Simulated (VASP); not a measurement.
# Sn2Bi2S (P4/mmm) in VASP: a series of runs, part 2 of 3

VASP 6.6.1. The steps go on from the part before.

### 3 Single point, PBE

This run uses another cell than the first one, of 50.93 Å³/atom.

File INCAR:

```
SYSTEM = Sn2Bi2S
ALGO = Normal
EDIFF = 1E-6
ENCUT = 520
GGA = PE
ISIF = 2
ISMEAR = 0
LASPH = .True.
LCHARG = .False.
LREAL = .False.
LWAVE = .False.
NBANDS = 40
NELM = 100
PREC = Accurate
SIGMA = 0.1
```

File KPOINTS:

```
k-points
0
Gamma
  4 4 4
  0 0 0
```

File POSCAR:

```
Sn2Bi2S
1.0
    5.4281046550      0.0000000000      0.0000000000
    0.0000000000      5.4281046550      0.0000000000
    0.0000000000      0.0000000000      8.6427705855
Sn Bi S
2 2 1
Direct
    0.5000000000      0.0000000000      0.0000000000
    0.0000000000      0.5000000000      0.0000000000
    0.5000000000      0.5000000000      0.6659707660
    0.5000000000      0.5000000000      0.3340292340
    0.5000000000      0.5000000000      0.0000000000
```

Potentials or basis: VASP PAW PBE potentials, release 64 (Sn_d, Bi_d, S).

On the command line:

```
$ cat potpaw_PBE.64/Sn_d/POTCAR potpaw_PBE.64/Bi_d/POTCAR potpaw_PBE.64/S/POTCAR > POTCAR
$ mpirun -np 1 vasp_std > vasp.out
```

OUTCAR:

```text
SYSTEM = Sn2Bi2S
   EDIFF = 1E-6
   ENCUT = 520
   GGA = PE
   ISIF = 2
   ISMEAR = 0
   LASPH = .True.
   LREAL = .False.
   NELM = 100
   PREC = Accurate

 ion  position               nearest neighbor table
   1  0.500  0.000  0.000-   5 2.71   5 2.71
   2  0.000  0.500  0.000-   5 2.71   5 2.71
   3  0.500  0.500  0.666-   4 2.87   5 2.89
   4  0.500  0.500  0.334-   3 2.87   5 2.89
   5  0.500  0.500  0.000-   1 2.71   2 2.71   1 2.71   2 2.71   3 2.89   4 2.89

  LATTYP: Found a simple tetragonal cell.
 ALAT       =     5.4281046550
 C/A-ratio  =     1.5922262253

  Lattice vectors:

 A1 = (   5.4281046550,   0.0000000000,   0.0000000000)
 A2 = (   0.0000000000,   5.4281046550,   0.0000000000)
 A3 = (   0.0000000000,   0.0000000000,   8.6427705855)

Analysis of symmetry for initial positions (statically):
=====================================================================
 Subroutine PRICEL returns:
 Original cell was already a primitive cell.

 Routine SETGRP: Setting up the symmetry group for a
 simple tetragonal supercell.

 Subroutine GETGRP returns: Found 16 space group operations
 (whereof 16 operations were pure point group operations)
 out of a pool of 16 trial point group operations.

The static configuration has the point symmetry D_4h.

Analysis of symmetry for dynamics (positions and initial velocities):
=====================================================================
 Subroutine PRICEL returns:
 Original cell was already a primitive cell.

 Routine SETGRP: Setting up the symmetry group for a
 simple tetragonal supercell.

 Subroutine GETGRP returns: Found 16 space group operations
 (whereof 16 operations were pure point group operations)
 out of a pool of 16 trial point group operations.

The dynamic configuration has the point symmetry D_4h.

 Subroutine INISYM returns: Found 16 space group operations
 (whereof 16 operations are pure point group operations),
 and found     1 'primitive' translations

----------------------------------------------------------------------------------------

                                     Primitive cell

  volume of cell :     254.6534

  direct lattice vectors                    reciprocal lattice vectors
     5.428104655  0.000000000  0.000000000     0.184226367  0.000000000  0.000000000
     0.000000000  5.428104655  0.000000000     0.000000000  0.184226367  0.000000000
     0.000000000  0.000000000  8.642770585     0.000000000  0.000000000  0.115703638

  length of vectors
     5.428104655  5.428104655  8.642770585     0.184226367  0.184226367  0.115703638

  position of ions in fractional coordinates (direct lattice)
     0.500000000  0.000000000  0.000000000
     0.000000000  0.500000000  0.000000000
     0.500000000  0.500000000  0.665970766
     0.500000000  0.500000000  0.334029234
     0.500000000  0.500000000  0.000000000

  ion indices of the primitive-cell ions
   primitive index   ion index
                 1           1
                 2           2
                 3           3
                 4           4
                 5           5

----------------------------------------------------------------------------------------

 KPOINTS: k-points

Automatic generation of k-mesh.
 Grid dimensions read from file:
 generate k-points for:    4    4    4

 Generating k-lattice:

  Cartesian coordinates                     Fractional coordinates (reciprocal lattice)
     0.046056592  0.000000000  0.000000000     0.250000000  0.000000000  0.000000000
     0.000000000  0.046056592  0.000000000     0.000000000  0.250000000  0.000000000
     0.000000000  0.000000000  0.028925910     0.000000000  0.000000000  0.250000000

  Length of vectors
     0.046056592  0.046056592  0.028925910

  Shift w.r.t. Gamma in fractional coordinates (k-lattice)
     0.000000000  0.000000000  0.000000000

 Subroutine IBZKPT returns following result:
 ===========================================

 Found     18 irreducible k-points:

 Following reciprocal coordinates:
            Coordinates               Weight
  0.000000  0.000000  0.000000      1.000000
  0.250000  0.000000  0.000000      4.000000
  0.500000  0.000000  0.000000      2.000000
  0.250000  0.250000  0.000000      4.000000
  0.500000  0.250000  0.000000      4.000000
  0.500000  0.500000  0.000000      1.000000
[... 10 lines left out ...]
  0.500000  0.250000  0.500000      4.000000
  0.500000  0.500000  0.500000      1.000000
   k-points           NKPTS =     18   k-points in BZ     NKDIM =     18   number of bands    NBANDS=     40
   number of dos      NEDOS =    301   number of ions     NIONS =      5
   total plane-waves  NPLWV = 102400
   dimension x,y,z NGX =    40 NGY =   40 NGZ =   64
   dimension x,y,z NGXF=    80 NGYF=   80 NGZF=  128
   ions per type =               2   2   1
   NGX,Y,Z   is equivalent  to a cutoff of  12.25, 12.25, 12.31 a.u.
   NGXF,Y,Z  is equivalent  to a cutoff of  24.50, 24.50, 24.62 a.u.
 SYSTEM =  Sn2Bi2S
   PREC   = accura    normal or accurate (medium, high low for compatibility)
   ISTART =      0    job   : 0-new  1-cont  2-samecut
   ICHARG =      2    charge: 1-file 2-atom 10-const
   ISPIN  =      1    spin polarized calculation?
   LNONCOLLINEAR =      F non collinear calculations
   LSORBIT =      F    spin-orbit coupling
   LASPH  =      T    aspherical Exc in radial PAW
   ENCUT  =  520.0 eV  38.22 Ry    6.18 a.u.  10.09 10.09 16.07*2*pi/ulx,y,z
   NELM   =    100;   NELMIN=  2; NELMDL= -5     # of ELM steps
   EDIFF  = 0.1E-05   stopping-criterion for ELM
   LREAL  =      F    real-space projection
   EDIFFG = 0.1E-04   stopping-criterion for IOM
   NSW    =      0    number of steps for IOM
   IBRION =     -1    ionic relax: 0-MD 1-quasi-New 2-CG
   NFREE  =      0    steps in history (QN), initial steepest desc. (CG)
   ISIF   =      2    stress and relaxation
   ISYM   =      2    0-nonsym 1-usesym 2-fastsym
   POTIM  = 0.5000    time-step for ionic-motion
   TEBEG  =    0.0;   TEEND  =   0.0 temperature during run
   PSTRESS=    0.0 pullay stress
   NELECT =      64.0000    total number of electrons
   NUPDOWN=      -1.0000    fix difference up-down
   EMIN   =  10.00;   EMAX   =-10.00  energy-range for DOS
   EFERMI =   0.00;   METHOD = LEGACY
   ISMEAR =     0;   SIGMA  =   0.10  broadening in eV -4-tet -1-fermi 0-gaus
   EFERMI_NEDOS =   21; number of points for ismear=-14 and -15
   IALGO  =     38    algorithm
   IMIX   =      4    mixing-type and parameters
     AMIX     =   0.40;   BMIX     =  1.00
     AMIX_MAG =   1.60;   BMIX_MAG =  1.00
  volume/ion in A,a.u.               =      50.93       343.70
  Fermi-wavevector in a.u.,A,eV,Ry     =   1.033122  1.952318 14.522062  1.067341
  Thomas-Fermi vector in A             =   2.167353
   LORBIT       =      0    0 simple, 1 ext, 2 COOP (PROOUT), +10 PAW based schemes
   GGA     = PE    functional components
   LHFCALC =     F    Hartree Fock is set to
   AEXX    =    0.0000 exact exchange contribution
   IVDW    =     0    specifies the selected vdW correction
   LEPSILON=     F    determine dielectric tensor
   LRPA    =     F    only Hartree local field effects (RPA)
 non-spin polarized calculation
 Gauss-broadening in eV      SIGMA  =   0.10
  energy-cutoff  :      520.00
  volume of cell :      254.65
 maximum number of plane-waves:      6884
   NGX = 21   NGY = 21   NGZ = 33

 number of electron      63.9999998 magnetization

 Free energy of the ion-electron system (eV)
  ---------------------------------------------------
  ext. energy  EPLUGINS =         0.00000000
  ---------------------------------------------------
  free energy    TOTEN  =       -16.12873786 eV

  energy without entropy =      -16.08736274  energy(sigma->0) =      -16.10805030

 E-fermi :   1.9933     XC(G=0):  -7.0468

 val. band max:        1.9785247876   @ k =   0.5000   0.5000   0.2500
 cond. band min:       2.0201476085   @ k =   0.2500   0.2500   0.2500
 fundamental gap:      0.0416228209
 Fermi energy:         1.9933155960

 k-point     1 :       0.0000    0.0000    0.0000
  band No.  band energies     occupation
      1     -20.6824      2.00000
      2     -20.4955      2.00000
      3     -20.4955      2.00000
      4     -20.4414      2.00000
      5     -20.4412      2.00000
      6     -20.4245      2.00000
[... 763 lines left out ...]
     39       5.3149      0.00000
     40       5.6604      0.00000

------------------------ aborting loop because EDIFF is reached ----------------------------------------

  FORCE on cell =-STRESS in cart. coord.  units (eV):
  Direction    XX          YY          ZZ          XY          YZ          ZX
  --------------------------------------------------------------------------------------
  -------------------------------------------------------------------------------------
  Total       -0.0585515     -0.0585515     -0.1521478      0.0000000      0.0000000      0.0000000
  in kB       -0.3683829     -0.3683829     -0.9572531      0.0000000      0.0000000      0.0000000
  external PRESSURE =      -0.5646730 kB  Pullay stress =       0.0000000 kB

 VOLUME and BASIS-vectors are now :
 -----------------------------------------------------------------------------
  energy-cutoff  :      520.00
  volume of cell :      254.65
      direct lattice vectors                 reciprocal lattice vectors
     5.428104655  0.000000000  0.000000000     0.184226367  0.000000000  0.000000000
     0.000000000  5.428104655  0.000000000     0.000000000  0.184226367  0.000000000
     0.000000000  0.000000000  8.642770585     0.000000000  0.000000000  0.115703638

 POSITION                                       TOTAL-FORCE (eV/Angst)
 -----------------------------------------------------------------------------------
      2.71405      0.00000      0.00000         0.000000     -0.000000      0.000000
      0.00000      2.71405      0.00000         0.000000     -0.000000      0.000000
      2.71405      2.71405      5.75583        -0.000000      0.000000     -0.013036
      2.71405      2.71405      2.88694         0.000000      0.000000      0.013036
      2.71405      2.71405      0.00000         0.000000     -0.000000      0.000000
 -----------------------------------------------------------------------------------
    total drift:                               -0.000000      0.000000     -0.000000

  FREE ENERGIE OF THE ION-ELECTRON SYSTEM (eV)
  ---------------------------------------------------
  free  energy   TOTEN  =       -16.1287378609 eV

  energy  without entropy=      -16.0873627423  energy(sigma->0) =      -16.10805030
```

Wall time 2.2 min (1 thread of Intel Xeon Platinum 8259CL at 2.50GHz (Skylake/Cascade Lake), shared host); peak memory 0.4 GiB.

What came out:

| Quantity | Value |
| --- | --- |
| Free energy | -16.1287 eV |
| Pressure | -0.1 GPa |
| Largest force | 0.013 eV/Å |
| Band gap on the k mesh | zero (bands 32 and 33 overlap by 1.69 eV) |

Forces in eV/Å, atoms in the order of the input:
```
Sn   0.000  0.000  0.000
Sn   0.000  0.000  0.000
Bi   0.000  0.000 -0.013
Bi   0.000  0.000  0.013
S    0.000  0.000  0.000
```

Caveat: spin-orbit coupling is left out, which moves the levels of the heavy elements.

### 4 Relaxation of cell and atoms, PBE

File INCAR:

```
PREC     = Accurate       # precision mode
ENCUT    = 600            # plane-wave cutoff, eV
EDIFF    = 1E-6           # SCF threshold, eV
ISMEAR   = 0              # smearing method
SIGMA    = 0.1            # smearing width, eV
LREAL    = False          # projectors in reciprocal space
LASPH    = True           # aspherical terms in the spheres
NELM     = 100            # most SCF steps
ALGO     = Normal         # electronic algorithm
ISIF     = 3              # what is computed and relaxed
LWAVE    = False          # write WAVECAR
LCHARG   = False          # write CHGCAR
GGA      = PE             # functional
IBRION   = 2              # ionic algorithm
NSW      = 90             # ionic steps
EDIFFG   = -0.04          # ionic threshold
```

File KPOINTS:

```
regular mesh
0
Gamma
  4 4 4
```

File POSCAR:

```
Sn2Bi2S
1.0
    4.4712551500      0.0000000000      0.0000000000
    0.0000000000      4.4712551500      0.0000000000
    0.0000000000      0.0000000000      7.1761852600
Sn Bi S
2 2 1
Direct
    0.5000000000      0.0000000000      0.0000000000
    0.0000000000      0.5000000000      0.0000000000
    0.5000000000      0.5000000000      0.6649608700
    0.5000000000      0.5000000000      0.3350391300
    0.5000000000      0.5000000000      0.0000000000
```

Potentials or basis: VASP PAW PBE potentials, release 64 (Sn_d, Bi_d, S).

On the command line:

```
$ cat potpaw_PBE.64/Sn_d/POTCAR potpaw_PBE.64/Bi_d/POTCAR potpaw_PBE.64/S/POTCAR > POTCAR
$ mpirun -np 1 vasp_std > vasp.out
```

OUTCAR:

```text
PREC = Accurate
   ENCUT = 600
   EDIFF = 1E-6
   ISMEAR = 0
   LREAL = False
   LASPH = True
   NELM = 100
   ISIF = 3
   GGA = PE
   IBRION = 2
   NSW = 90
   EDIFFG = -0.04

 ion  position               nearest neighbor table
   1  0.500  0.000  0.000-   5 2.24   5 2.24   2 3.16   2 3.16   2 3.16   2 3.16   4 3.28   3 3.28
                             4 3.28   3 3.28
   2  0.000  0.500  0.000-   5 2.24   5 2.24   1 3.16   1 3.16   1 3.16   1 3.16   3 3.28   4 3.28
                             4 3.28   3 3.28
   3  0.500  0.500  0.665-   4 2.37   5 2.40   1 3.28   2 3.28   1 3.28   2 3.28
   4  0.500  0.500  0.335-   3 2.37   5 2.40   1 3.28   2 3.28   1 3.28   2 3.28
   5  0.500  0.500  0.000-   1 2.24   2 2.24   1 2.24   2 2.24   3 2.40   4 2.40

  LATTYP: Found a simple tetragonal cell.
 ALAT       =     4.4712551500
 C/A-ratio  =     1.6049599093

  Lattice vectors:

 A1 = (   4.4712551500,   0.0000000000,   0.0000000000)
 A2 = (   0.0000000000,   4.4712551500,   0.0000000000)
 A3 = (   0.0000000000,   0.0000000000,   7.1761852600)

Analysis of symmetry for initial positions (statically):
=====================================================================
 Subroutine PRICEL returns:
 Original cell was already a primitive cell.

 Routine SETGRP: Setting up the symmetry group for a
 simple tetragonal supercell.

[... 164 lines left out ...]
  ---------------------------------------------------
  free energy    TOTEN  =        -9.11296192 eV

  energy without entropy =       -9.09519809  energy(sigma->0) =       -9.10408000

 E-fermi :   7.3818     XC(G=0):  -9.4375

 val. band max:        7.3651317761   @ k =   0.2500   0.0000   0.2500
 cond. band min:       7.3850930298   @ k =   0.0000   0.0000   0.0000
 fundamental gap:      0.0199612536
 Fermi energy:         7.3818167983

 k-point     1 :       0.0000    0.0000    0.0000
  band No.  band energies     occupation
      1     -17.6909      2.00000
      2     -16.6504      2.00000
      3     -16.6504      2.00000
      4     -16.0390      2.00000
      5     -16.0227      2.00000
      6     -15.9447      2.00000
[... 837 lines left out ...]
  FREE ENERGIE OF THE ION-ELECTRON SYSTEM (eV)
  ---------------------------------------------------
  free  energy   TOTEN  =       -15.4963199250 eV

  energy  without entropy=      -15.4420586274  energy(sigma->0) =      -15.46918928

[... ionic steps 4 to 13 ...]

--------------------------------------- Ionic step       14  -------------------------------------------

 number of electron      64.0000056 magnetization

------------------------ aborting loop because EDIFF is reached ----------------------------------------
[... 73 lines left out ...]
--------------------------------------- Ionic step       16  -------------------------------------------

 number of electron      64.0000056 magnetization

 Free energy of the ion-electron system (eV)
  ---------------------------------------------------
  ext. energy  EPLUGINS =         0.00000000
  ---------------------------------------------------
  free energy    TOTEN  =       -16.10847949 eV

  energy without entropy =      -16.06264934  energy(sigma->0) =      -16.08556442

 E-fermi :   2.0501     XC(G=0):  -7.0712

 val. band max:        2.0362613975   @ k =   0.5000   0.2500   0.2500
 cond. band min:       2.0504560715   @ k =   0.5000   0.5000   0.2500
 fundamental gap:      0.0141946740
 Fermi energy:         2.0501263026

 k-point     1 :       0.0000    0.0000    0.0000
  band No.  band energies     occupation
      1     -20.6807      2.00000
      2     -20.4824      2.00000
      3     -20.4824      2.00000
      4     -20.4129      2.00000
      5     -20.4127      2.00000
      6     -20.3955      2.00000
[... 759 lines left out ...]
  FREE ENERGIE OF THE ION-ELECTRON SYSTEM (eV)
  ---------------------------------------------------
  free  energy   TOTEN  =       -16.1084794931 eV

  energy  without entropy=      -16.0626493409  energy(sigma->0) =      -16.08556442

 reached required accuracy - stopping structural energy minimisation
```

It took 17 min on 1 thread of Intel Xeon Platinum 8259CL at 2.50GHz (Skylake/Cascade Lake), shared host; peak memory 0.35 GiB.

What came out:

- Free energy: -16.1085 eV
- Relaxed volume: 50.58 Å³/atom
- Relaxed cell: a = 5.427 Å, b = 5.427 Å, c = 8.587 Å, α = 90.00°, β = 90.00°, γ = 90.00°
- Space group after relaxing (to 0.1 Å): P4/mmm (No. 123)
- Energy gained by relaxing: 1399.1 meV/atom
- Ionic steps: 16
- Pressure after relaxing: 0.1 GPa
- Largest force after relaxing: 0.037 eV/Å
- Band gap on the k mesh: zero (bands 32 and 33 overlap by 1.72 eV)

Forces on the atoms (eV/Å):
```
Sn   0.000  0.000  0.000
Sn   0.000  0.000  0.000
Bi   0.000  0.000  0.037
Bi   0.000  0.000 -0.037
S    0.000  0.000  0.000
```

The path:
| step | energy change (eV) | largest force (eV/Å) | pressure (GPa) | volume (Å³) |
| --- | --- | --- | --- | --- |
| 1 | 0.0000 | 4.4836 | 35.67 | 143.47 |
| 2 | -5.5297 | 0.0587 | -2.85 | 319.53 |
| 3 | -6.3834 | 1.0567 | 2.20 | 226.95 |
| 4 | -6.4462 | 0.8055 | 0.48 | 246.55 |
| 5 | -6.4491 | 0.8561 | 0.81 | 242.53 |
| 6 | -6.7624 | 0.8625 | -0.21 | 253.14 |
| 7 | -6.8785 | 0.7111 | -1.10 | 263.90 |
| 8 | -6.9726 | 0.0888 | -0.38 | 252.61 |
| 9 | -6.9730 | 0.0165 | -0.31 | 251.80 |
| 10 | -6.9858 | 0.0935 | 0.00 | 248.08 |
| 11 | -6.9866 | 0.1145 | 0.08 | 247.06 |
| 12 | -6.9866 | 0.1174 | 0.09 | 246.92 |
| 13 | -6.9889 | 0.0829 | 0.10 | 247.69 |
| 14 | -6.9934 | 0.0109 | 0.07 | 249.97 |
| 15 | -6.9950 | 0.0461 | 0.03 | 254.48 |
| 16 | -6.9955 | 0.0369 | 0.06 | 252.88 |

Final structure:
```yaml
crystal:
  lattice:
    - [5.42668, 0.00000, 0.00000]
    - [0.00000, 5.42668, 0.00000]
    - [0.00000, 0.00000, 8.58724]
  atoms:
    - { symbol: Sn, position: [0.50000, 0.00000, 0.00000] }
    - { symbol: Sn, position: [0.00000, 0.50000, 0.00000] }
    - { symbol: Bi, position: [0.50000, 0.50000, 0.66660] }
    - { symbol: Bi, position: [0.50000, 0.50000, 0.33340] }
    - { symbol: S, position: [0.50000, 0.50000, 0.00000] }
```

Caveat: the volume moved by over 15 % at a fixed basis, so the end points are rough; spin-orbit coupling is left out, which moves the levels of the heavy elements.

(Continued in part 3 of 3.)

The gap in the log of VASP goes by the Fermi energy; the results here count the filled bands.